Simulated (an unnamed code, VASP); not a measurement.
## FeNi3 in VASP and in the unnamed code

```xyz
4
Lattice="3.5450 0.0000 0.0000 0.0000 3.5450 0.0000 0.0000 0.0000 3.5450" Properties=species:S:1:pos:R:3 pbc="T T T"
Fe    0.0000    0.0000    0.0000
Ni    0.0000    1.7725    1.7725
Ni    1.7725    0.0000    1.7725
Ni    1.7725    1.7725    0.0000
```

Alike in both runs: task electric field gradients; functional PBE; k mesh 12 × 12 × 12; occupations gaussian, width 0.05 eV; collinear spin.

|  | VASP | unnamed code |
| --- | --- | --- |
| version | VASP 6.6.1 | unnamed code |
| potentials or method | VASP PAW PBE potentials, release 64 (Fe, Ni) | scalar-relativistic, plane waves, PAW |
| plane-wave cutoff (eV) | 520 | 420 |
| valence electrons in the cell | 38 | 70 |

|  | VASP | unnamed code | unnamed code less VASP |
| --- | --- | --- | --- |
| gap on the k mesh at the Fermi level (eV) | none | none | - |
| pressure (GPa) | -0.3 | -0.3 | +0.07 |
| net moment per atom (μB) | 1.20 | 1.20 | +0.003 |
| size of the moment on the site where the two differ most (μB) | 0.64 | 0.68 | +0.045 |
| size of Vzz on the site where it differs most (V/Å²) | 1.7 | 1.1 | -0.61 |

Site moments also hang on the region over which each program counts them. A gap of «none» marks a metal or a gap that the smearing closes. VASP's potentials hold 38 valence electrons a cell and the unnamed code's 70, so a difference there can come from the potentials and not from the codes.

Cost of the runs:

- unnamed code: 5.9 s of wall time on 2 threads of an AMD EPYC 9R45 (Zen 5), started by `dft run input.yaml --threads 2 --pin off --max-ram 5120MiB --backend cpu --events-out ev --progress --plain --runs-dir out`.

Each time is that of a single run on a shared host, so it is rough. A run may also have computed things that aren't shown. The unnamed code was a development build. These times show the scale of the cost.
